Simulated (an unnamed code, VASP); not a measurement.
Two plane-wave programs on ZnPb2N2

```xyz
5
Lattice="-2.1739 2.1739 5.1137 2.1739 -2.1739 5.1137 2.1739 2.1739 -5.1137" Properties=species:S:1:pos:R:3 pbc="T T T"
Zn    0.0000    0.0000    0.0000
Pb    0.0000    0.0000    3.4737
Pb    0.0000    0.0000    6.7536
N     2.1739    0.0000    2.5568
N     0.0000    2.1739    2.5568
```

Alike in both runs: functional PBE; k mesh 12 × 12 × 12; occupations gaussian, width 0.1 eV; no spin polarisation.

The unnamed code relaxed the structure, and its values are those at the end. VASP's run is a single point on that final structure, the one shown.

```csv
,VASP,unnamed code
version,VASP 6.6.1,unnamed code
potentials or method,"VASP PAW PBE potentials, release 64 (Zn, Pb_d, N)","scalar-relativistic, plane waves, PAW"
plane-wave cutoff (eV),520,420
valence electrons in the cell,50,50
```

The unnamed code gave:

```
gap on the k mesh at the Fermi level (eV) : none
pressure (GPa)                            : 0.0
rms of the force components (eV/Å)        : 0.000
```

Which values does VASP return?

gap on the k mesh at the Fermi level (eV): none; pressure (GPa): 0.0; rms of the force components (eV/Å): 0.004.

A gap of «none» marks a metal or a gap that the smearing closes.

Neither program's run includes spin-orbit coupling.

Cost of the runs:

- unnamed code: 154 s of wall time on 1 thread of an Intel Xeon Platinum 8375C (Ice Lake), started by `dft run input.yaml --threads 1 --pin off --max-ram 2560MiB --backend cpu --events-out ev --progress --plain --runs-dir out`.

Each run was timed once on a host shared with other jobs, which can slow it. The unnamed code's time covers its whole relaxation, of 6 steps. The unnamed code was a development build. These times show the scale of the cost.
